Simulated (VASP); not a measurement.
# As in VASP: a series of runs

As is run at these levels: PBE; tasks: single point.

Everything below comes from runs of VASP 6.6.1. Logs are shortened: lines on timing, memory, paths and dates and some standing lists are left out, and cuts for length are marked.

## 1. The cell of the first run

The structure is tetragonal, space group I4/mmm (No. 139). Conventional cell: a = 3.334 Å, b = 3.334 Å, c = 3.368 Å, α = 90.00°, β = 90.00°, γ = 90.00°. Within 3.8 Å of As (site symmetry 4/mmm) lie 14 As at 2.90 to 3.37 Å.

## 2. Single point, PBE (x and y stretched by -1 %, z held)

Contents of INCAR:

```
SYSTEM = As
ALGO = Normal
EDIFF = 1E-6
ENCUT = 520
GGA = PE
ISIF = 2
ISMEAR = -1
LASPH = .TRUE.
LCHARG = .FALSE.
LREAL = .FALSE.
LWAVE = .FALSE.
NBANDS = 8
NELM = 60
PREC = Accurate
SIGMA = 0.05
```

Contents of KPOINTS:

```
k-points
0
G
  16 16 16
  0 0 0
```

Contents of POSCAR:

```
As
1.0
   -1.6671432180      1.6671432180      1.6839830485
    1.6671432180     -1.6671432180      1.6839830485
    1.6671432180      1.6671432180     -1.6839830485
As
1
Direct
    0.0000000000      0.0000000000      0.0000000000
```

Potentials or basis: VASP PAW PBE potentials, release 64 (As).

Command:

```sh
$ cat potpaw_PBE.64/As/POTCAR > POTCAR
$ mpirun -np 1 vasp_std > vasp.out
```

OUTCAR:

```text
SYSTEM = As
   EDIFF = 1E-6
   ENCUT = 520
   GGA = PE
   ISIF = 2
   ISMEAR = -1
   LASPH = .TRUE.
   LREAL = .FALSE.
   NELM = 60
   PREC = Accurate

 ion  position               nearest neighbor table
   1  0.000  0.000  0.000-

  LATTYP: Found a body centered tetragonal cell.
 ALAT       =     3.3342864360
 C/A-ratio  =     1.0101010101

  Lattice vectors:

 A1 = (  -1.6671432180,   1.6671432180,   1.6839830485)
 A2 = (   1.6671432180,  -1.6671432180,   1.6839830485)
 A3 = (   1.6671432180,   1.6671432180,  -1.6839830485)

Analysis of symmetry for initial positions (statically):
=====================================================================
 Subroutine PRICEL returns:
 Original cell was already a primitive cell.

 Routine SETGRP: Setting up the symmetry group for a
 body centered tetragonal supercell.

 Subroutine GETGRP returns: Found 16 space group operations
 (whereof 16 operations were pure point group operations)
 out of a pool of 16 trial point group operations.

The static configuration has the point symmetry D_4h.

Analysis of symmetry for dynamics (positions and initial velocities):
=====================================================================
 Subroutine PRICEL returns:
 Original cell was already a primitive cell.

 Routine SETGRP: Setting up the symmetry group for a
 body centered tetragonal supercell.

 Subroutine GETGRP returns: Found 16 space group operations
 (whereof 16 operations were pure point group operations)
 out of a pool of 16 trial point group operations.

The dynamic configuration has the point symmetry D_4h.

 Subroutine INISYM returns: Found 16 space group operations
 (whereof 16 operations are pure point group operations),
 and found     1 'primitive' translations

----------------------------------------------------------------------------------------

                                     Primitive cell

  volume of cell :      18.7216

  direct lattice vectors                    reciprocal lattice vectors
    -1.667143218  1.667143218  1.683983049     0.000000000  0.299914245  0.296915103
     1.667143218 -1.667143218  1.683983049     0.299914245  0.000000000  0.296915103
     1.667143218  1.667143218 -1.683983049     0.299914245  0.299914245  0.000000000

  length of vectors
     2.897331863  2.897331863  2.897331863     0.422027408  0.422027408  0.424142793

  position of ions in fractional coordinates (direct lattice)
     0.000000000  0.000000000  0.000000000
[... 77 lines left out ...]
   LREAL  =      F    real-space projection
   EDIFFG = 0.1E-04   stopping-criterion for IOM
   NSW    =      0    number of steps for IOM
   IBRION =     -1    ionic relax: 0-MD 1-quasi-New 2-CG
   NFREE  =      0    steps in history (QN), initial steepest desc. (CG)
   ISIF   =      2    stress and relaxation
   ISYM   =      2    0-nonsym 1-usesym 2-fastsym
   POTIM  = 0.5000    time-step for ionic-motion
   TEBEG  =    0.0;   TEEND  =   0.0 temperature during run
   PSTRESS=    0.0 pullay stress
   NELECT =       5.0000    total number of electrons
   NUPDOWN=      -1.0000    fix difference up-down
   EMIN   =  10.00;   EMAX   =-10.00  energy-range for DOS
   EFERMI =   0.00;   METHOD = LEGACY
   ISMEAR =    -1;   SIGMA  =   0.05  broadening in eV -4-tet -1-fermi 0-gaus
   EFERMI_NEDOS =   21; number of points for ismear=-14 and -15
   IALGO  =     38    algorithm
   IMIX   =      4    mixing-type and parameters
     AMIX     =   0.40;   BMIX     =  1.00
     AMIX_MAG =   1.60;   BMIX_MAG =  1.00
  volume/ion in A,a.u.               =      18.72       126.34
  Fermi-wavevector in a.u.,A,eV,Ry     =   1.054266  1.992274 15.122568  1.111477
  Thomas-Fermi vector in A             =   2.189420
   LORBIT       =      0    0 simple, 1 ext, 2 COOP (PROOUT), +10 PAW based schemes
   GGA     = PE    functional components
   LHFCALC =     F    Hartree Fock is set to
   AEXX    =    0.0000 exact exchange contribution
   IVDW    =     0    specifies the selected vdW correction
   LEPSILON=     F    determine dielectric tensor
   LRPA    =     F    only Hartree local field effects (RPA)
 non-spin polarized calculation
  energy-cutoff  :      520.00
  volume of cell :       18.72
 maximum number of plane-waves:       531
 NGX is ok and might be reduce to    24
   NGX = 11   NGY = 11   NGZ = 11

 number of electron       5.0000000 magnetization

 Free energy of the ion-electron system (eV)
  ---------------------------------------------------
  ext. energy  EPLUGINS =         0.00000000
  ---------------------------------------------------
  free energy    TOTEN  =        -4.23230727 eV

  energy without entropy =       -4.22710942  energy(sigma->0) =       -4.22970834

 E-fermi :   6.5732     XC(G=0): -10.8471

 val. band max:        6.5660759613   @ k =  -0.1875  -0.4375   0.1250
 cond. band min:       6.5737883734   @ k =  -0.1875   0.5000   0.1250
 fundamental gap:      0.0077124121
 Fermi energy:         6.5732275582

 k-point     1 :       0.0000    0.0000    0.0000
  band No.  band energies     occupation
      1      -8.5534      2.00000
      2      12.6720      0.00000
      3      12.7131      0.00000
      4      12.7131      0.00000
      5      19.7065      0.00000
      6      19.7065      0.00000
      7      19.9224      0.00000
      8      21.5672      0.00000
[... 243 lines left out ...]
 k-point    24 :      -0.0625    0.0625    0.0000
  band No.  band energies     occupation
      1      -8.4540      2.00000
      2      12.0316      0.00000
      3      12.3779      0.00000
      4      12.6434      0.00000
      5      19.2150      0.00000
      6      19.5508      0.00000
      7      20.1817      0.00000
      8      21.7076      0.00000

 [... further k-points ...]

------------------------ aborting loop because EDIFF is reached ----------------------------------------

  FORCE on cell =-STRESS in cart. coord.  units (eV):
  Direction    XX          YY          ZZ          XY          YZ          ZX
  --------------------------------------------------------------------------------------
  -------------------------------------------------------------------------------------
  Total        0.2223315      0.2223315      0.1551159      0.0000000      0.0000000      0.0000000
  in kB       19.0268980     19.0268980     13.2746572      0.0000000      0.0000000      0.0000000
  external PRESSURE =      17.1094844 kB  Pullay stress =       0.0000000 kB

 VOLUME and BASIS-vectors are now :
 -----------------------------------------------------------------------------
  energy-cutoff  :      520.00
  volume of cell :       18.72
      direct lattice vectors                 reciprocal lattice vectors
    -1.667143218  1.667143218  1.683983049     0.000000000  0.299914245  0.296915103
     1.667143218 -1.667143218  1.683983049     0.299914245  0.000000000  0.296915103
     1.667143218  1.667143218 -1.683983049     0.299914245  0.299914245  0.000000000

 POSITION                                       TOTAL-FORCE (eV/Angst)
 -----------------------------------------------------------------------------------
      0.00000      0.00000      0.00000         0.000000      0.000000      0.000000
 -----------------------------------------------------------------------------------
    total drift:                                0.000000     -0.000000     -0.000000

  FREE ENERGIE OF THE ION-ELECTRON SYSTEM (eV)
  ---------------------------------------------------
  free  energy   TOTEN  =        -4.2323072724 eV

  energy  without entropy=       -4.2271094174  energy(sigma->0) =       -4.22970834
```

It took 25 s on 1 thread of Intel Xeon Platinum 8259CL at 2.50GHz (Skylake/Cascade Lake), shared host; peak memory 0.17 GiB.

What came out:

| Item | Value |
| --- | --- |
| Free energy | -4.2323 eV |
| Pressure | 1.7 GPa |

Stress tensor (GPa, compression positive):
```
1.90 0.00 0.00
0.00 1.90 0.00
0.00 0.00 1.33
```

Caveat: the cell differs from its parent crystal (x and y stretched by -1 %, z held).

## 3. Single point, PBE (z stretched by +1.5 % at fixed volume)

Contents of INCAR:

```
SYSTEM = As
PREC     = Accurate       ! precision mode
ENCUT    = 520            ! plane-wave cutoff, eV
EDIFF    = 1E-6           ! SCF threshold, eV
ISMEAR   = -1             ! smearing method
SIGMA    = 0.05           ! smearing width, eV
LREAL    = .False.        ! projectors in reciprocal space
LASPH    = .True.         ! aspherical terms in the spheres
NELM     = 80             ! most SCF steps
ALGO     = Normal         ! electronic algorithm
ISIF     = 2              ! what is computed and relaxed
LWAVE    = .False.        ! write WAVECAR
LCHARG   = .True.         ! write CHGCAR
GGA      = PE             ! functional
LELF     = .True.         ! ELF
LVHAR    = .True.       
NBANDS   = 8              ! bands
```

Contents of KPOINTS:

```
regular mesh
0
Gamma
  16 16 16
  0 0 0
```

Contents of POSCAR:

```
As
1.0
   -1.6714935086      1.6714935086      1.7092427942
    1.6714935086     -1.6714935086      1.7092427942
    1.6714935086      1.6714935086     -1.7092427942
As
1
Direct
    0.0000000000      0.0000000000      0.0000000000
```

Potentials or basis: VASP PAW PBE potentials, release 64 (As).

Command:

```sh
$ cat potpaw_PBE.64/As/POTCAR > POTCAR
$ mpirun -np 1 vasp_std > vasp.out
```

OUTCAR:

```text
SYSTEM = As
   PREC = Accurate
   ENCUT = 520
   EDIFF = 1E-6
   ISMEAR = -1
   LREAL = .False.
   LASPH = .True.
   NELM = 80
   ISIF = 2
   GGA = PE

 ion  position               nearest neighbor table
   1  0.000  0.000  0.000-

  LATTYP: Found a body centered tetragonal cell.
 ALAT       =     3.3429870172
 C/A-ratio  =     1.0225841652

  Lattice vectors:

 A1 = (  -1.6714935086,   1.6714935086,   1.7092427942)
 A2 = (   1.6714935086,  -1.6714935086,   1.7092427942)
 A3 = (   1.6714935086,   1.6714935086,  -1.7092427942)

Analysis of symmetry for initial positions (statically):
=====================================================================
 Subroutine PRICEL returns:
 Original cell was already a primitive cell.

 Routine SETGRP: Setting up the symmetry group for a
 body centered tetragonal supercell.

 Subroutine GETGRP returns: Found 16 space group operations
 (whereof 16 operations were pure point group operations)
 out of a pool of 16 trial point group operations.

The static configuration has the point symmetry D_4h.

Analysis of symmetry for dynamics (positions and initial velocities):
=====================================================================
 Subroutine PRICEL returns:
 Original cell was already a primitive cell.

 Routine SETGRP: Setting up the symmetry group for a
 body centered tetragonal supercell.

 Subroutine GETGRP returns: Found 16 space group operations
 (whereof 16 operations were pure point group operations)
 out of a pool of 16 trial point group operations.

The dynamic configuration has the point symmetry D_4h.

 Subroutine INISYM returns: Found 16 space group operations
 (whereof 16 operations are pure point group operations),
 and found     1 'primitive' translations

----------------------------------------------------------------------------------------

[... 111 lines left out ...]
  volume/ion in A,a.u.               =      19.10       128.90
  Fermi-wavevector in a.u.,A,eV,Ry     =   1.047226  1.978970 14.921271  1.096682
  Thomas-Fermi vector in A             =   2.182097
   LORBIT       =      0    0 simple, 1 ext, 2 COOP (PROOUT), +10 PAW based schemes
   GGA     = PE    functional components
   LHFCALC =     F    Hartree Fock is set to
   AEXX    =    0.0000 exact exchange contribution
   IVDW    =     0    specifies the selected vdW correction
   LEPSILON=     F    determine dielectric tensor
   LRPA    =     F    only Hartree local field effects (RPA)
 non-spin polarized calculation
  energy-cutoff  :      520.00
  volume of cell :       19.10
 maximum number of plane-waves:       539
 NGX is ok and might be reduce to    24
   NGX = 11   NGY = 11   NGZ = 11

 number of electron       5.0000000 magnetization

 Free energy of the ion-electron system (eV)
  ---------------------------------------------------
  ext. energy  EPLUGINS =         0.00000000
  ---------------------------------------------------
  free energy    TOTEN  =        -4.23366607 eV

  energy without entropy =       -4.22864085  energy(sigma->0) =       -4.23115346

 E-fermi :   6.3432     XC(G=0): -10.7578

 val. band max:        6.3392103045   @ k =  -0.3125   0.3125   0.2500
 cond. band min:       6.3533582394   @ k =  -0.2500   0.2500   0.1875
 fundamental gap:      0.0141479349
 Fermi energy:         6.3432020358

 k-point     1 :       0.0000    0.0000    0.0000
  band No.  band energies     occupation
      1      -8.6021      2.00000
      2      12.2487      0.00000
      3      12.3287      0.00000
      4      12.3287      0.00000
      5      19.3040      0.00000
      6      19.3040      0.00000
      7      19.7736      0.00000
      8      20.9536      0.00000
[... 243 lines left out ...]
 k-point    24 :      -0.0625    0.0625    0.0000
  band No.  band energies     occupation
      1      -8.5038      2.00000
      2      11.6762      0.00000
      3      11.9596      0.00000
      4      12.2532      0.00000
      5      18.8112      0.00000
      6      19.3284      0.00000
      7      19.7739      0.00000
      8      21.4059      0.00000

 [... further k-points ...]

------------------------ aborting loop because EDIFF is reached ----------------------------------------

  FORCE on cell =-STRESS in cart. coord.  units (eV):
  Direction    XX          YY          ZZ          XY          YZ          ZX
  --------------------------------------------------------------------------------------
  -------------------------------------------------------------------------------------
  Total        0.0382297      0.0382297     -0.0639444      0.0000000      0.0000000      0.0000000
  in kB        3.2065551      3.2065551     -5.3633947      0.0000000      0.0000000      0.0000000
  external PRESSURE =       0.3499052 kB  Pullay stress =       0.0000000 kB

 VOLUME and BASIS-vectors are now :
 -----------------------------------------------------------------------------
  energy-cutoff  :      520.00
  volume of cell :       19.10
      direct lattice vectors                 reciprocal lattice vectors
    -1.671493509  1.671493509  1.709242794     0.000000000  0.299133677  0.292527195
     1.671493509 -1.671493509  1.709242794     0.299133677  0.000000000  0.292527195
     1.671493509  1.671493509 -1.709242794     0.299133677  0.299133677  0.000000000

 POSITION                                       TOTAL-FORCE (eV/Angst)
 -----------------------------------------------------------------------------------
      0.00000      0.00000      0.00000         0.000000      0.000000      0.000000
 -----------------------------------------------------------------------------------
    total drift:                                0.000000      0.000000      0.000000

  FREE ENERGIE OF THE ION-ELECTRON SYSTEM (eV)
  ---------------------------------------------------
  free  energy   TOTEN  =        -4.2336660679 eV

  energy  without entropy=       -4.2286408498  energy(sigma->0) =       -4.23115346
```

stdout:

```text
POSCAR found type information on POSCAR As
 POSCAR found :  1 types and       1 ions
 scaLAPACK will be used
 LDA part: xc-table for (Slater+PW92), standard interpolation
 POSCAR, INCAR and KPOINTS ok, starting setup
 FFT: planning ... GRIDC
 FFT: planning ... GRID_SOFT
 FFT: planning ... GRID
 WAVECAR not read
 entering main loop
```

It took 22 s on 1 thread of Intel Xeon Platinum 8259CL at 2.50GHz (Skylake/Cascade Lake), shared host; peak memory 0.17 GiB.

Results:

```
Free energy : -4.2337 eV
Pressure    : 0.0 GPa
```

(Continued in part 2 of 2.)
